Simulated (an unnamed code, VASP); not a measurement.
**AgI: VASP beside the unnamed code**

Contents of INCAR:

```
SYSTEM = AgI
PREC = Accurate
ENCUT = 500
EDIFF = 1E-6
ISMEAR = -1
SIGMA = 0.05
LREAL = .FALSE.
LASPH = .TRUE.
NELM = 120
ALGO = Normal
ISIF = 2
LWAVE = .FALSE.
LCHARG = .FALSE.
GGA = PE
NBANDS = 16
GGA_COMPAT = .FALSE.
```

KPOINTS

```
regular mesh
0
G
  7 7 7
  0 0 0
```

The input POSCAR:

```
AgI
1.0
    0.0000000000      3.1704304409      3.1704304409
    3.1704304409      0.0000000000      3.1704304409
    3.1704304409      3.1704304409      0.0000000000
I Ag
1 1
Direct
    0.7500000000      0.7500000000      0.7500000000
    0.0000000000      0.0000000000      0.0000000000
```

Contents of input.yaml:

```yaml
crystal:
  lattice:
    - [0.0, 3.1704304409, 3.1704304409]
    - [3.1704304409, 0.0, 3.1704304409]
    - [3.1704304409, 3.1704304409, 0.0]
  atoms:
    - { symbol: I, position: [0.75, 0.75, 0.75] }
    - { symbol: Ag, position: [0.0, 0.0, 0.0] }
kpoints:
  mp_grid: { grid: [7, 7, 7] }
scf:
  occupations: { method: fermi_dirac, width: 0.05 }
hamiltonian:
  xc: pbe
  pseudopotentials: { kind: all_electron, lapw: { basis_error: 0.0005 } }
output:
  forces: true
  stress: true
  eigenvalues: true
```

Change from the starting cell: volume scaled by 0.94.

Alike in both runs: task single point; functional PBE; k mesh 7 × 7 × 7; occupations fermi-dirac, width 0.05 eV; no spin polarisation.

```csv
,VASP,unnamed code
version,VASP 6.6.1,unnamed code
potentials or method,"VASP PAW PBE potentials, release 64 (I, Ag), cutoff 500 eV","all-electron LAPW, scalar-relativistic"
```

```csv
,VASP,unnamed code,unnamed code less VASP
gap on the k mesh at the Fermi level (eV),1.35,1.34,-0.004
least direct gap on the mesh (eV),1.35,1.34,-0.004
pressure (GPa),4.9,5.0,+0.08
```

The unnamed code ran all-electron here, and VASP with PAW potentials.

Neither program's run includes spin-orbit coupling.

How long it took:

|  | VASP | unnamed code |
| --- | --- | --- |
| wall time | not given | 9.1 s |
| run on | 1 core | 1 thread |
| processor | Intel Xeon 8259CL | Intel Xeon 6975P-C (Granite Rapids) |
| launch command | `mpirun -np 1 vasp_std > vasp.out` | `dft run input.yaml --threads 1 --pin off --max-ram 3072MiB --backend cpu --events-out ev --progress --plain --runs-dir out` |

Each run was timed once on a shared host, so it is rough. A run may also have computed things that aren't shown. The unnamed code was a development build. These times show the scale of the cost.
